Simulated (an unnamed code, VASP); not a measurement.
# TaPb: VASP beside the unnamed code

File INCAR:

```
PREC = Accurate
ENCUT = 600
EDIFF = 1E-6
ISMEAR = 0
SIGMA = 0.1
LREAL = False
LASPH = True
NELM = 80
ALGO = Normal
ISIF = 3
LWAVE = False
LCHARG = False
GGA = PE
IBRION = 2
NSW = 90
EDIFFG = -0.04
```

KPOINTS

```
regular mesh
0
Gamma
  6 6 6
```

The input POSCAR:

```
TaPb
1.0
    0.0000000000      2.6836385200      2.6836385200
    2.6836385200      0.0000000000      2.6836385200
    2.6836385200      2.6836385200      0.0000000000
Ta Pb
1 1
Direct
    0.0000000000      0.0000000000      0.0000000000
    0.5000000000      0.5000000000      0.5000000000
```

Input for the unnamed code:

```yaml
crystal:
  lattice:
    - [0.0, 2.68363852, 2.68363852]
    - [2.68363852, 0.0, 2.68363852]
    - [2.68363852, 2.68363852, 0.0]
  atoms:
    - { symbol: Ta, position: [0.0, 0.0, 0.0] }
    - { symbol: Pb, position: [0.5, 0.5, 0.5] }
basis:
  ecutwfc: 420
kpoints:
  mp_grid: { grid: [6, 6, 6] }
hamiltonian:
  xc: pbe
scf:
  occupations: { method: gaussian, width: 0.1 }
  lower_state_search: "off"
output:
  forces: true
  stress: true
  eigenvalues: true
relax:
  adjacent_minimum: "off"
  f_tol: 0.04
  max_steps: 70
  cell: { stress_tol: 0.4 }
```

Change from the starting cell: species swapped into the TiC type (Fm-3m, No. 225).

Alike in both runs: task relaxation of cell and atoms; functional PBE; k mesh 6 × 6 × 6; occupations gaussian, width 0.1 eV; no spin polarisation.

```csv
,VASP,unnamed code
version,VASP 6.6.1,unnamed code
potentials or method,"VASP PAW PBE potentials, release 64 (Ta_pv, Pb_d), cutoff 600 eV","scalar-relativistic, plane waves, PAW"
valence electrons in the cell,25,27
```

```tsv
	VASP	unnamed code	unnamed code less VASP
gap on the k mesh at the Fermi level, each at its own relaxed structure (eV)	none	none	-
relaxed volume (Å³/atom)	23.97	23.91	-0.063
relaxed length of the cell vector where the two differ most in proportion (Å)	4.078	4.074	-0.0036
```

A gap of «none» marks a metal or a gap that the smearing closes. VASP's potentials hold 25 valence electrons a cell and the unnamed code's 27, so a difference there can come from the potentials and not from the codes.

Neither program's run includes spin-orbit coupling. Noted on VASP's run: the volume moved by over 15 %.

Cost of the runs:

- unnamed code: 3.9 s of wall time on 1 thread of an Intel Xeon Platinum 8488C (Sapphire Rapids), started by `dft run input.yaml --threads 1 --pin off --max-ram 2560MiB --backend cpu --events-out ev --progress --plain --runs-dir out`.

Each run was timed once on a shared host, so it is rough. The unnamed code's time covers its whole relaxation, of 5 steps. The unnamed code was a development build.
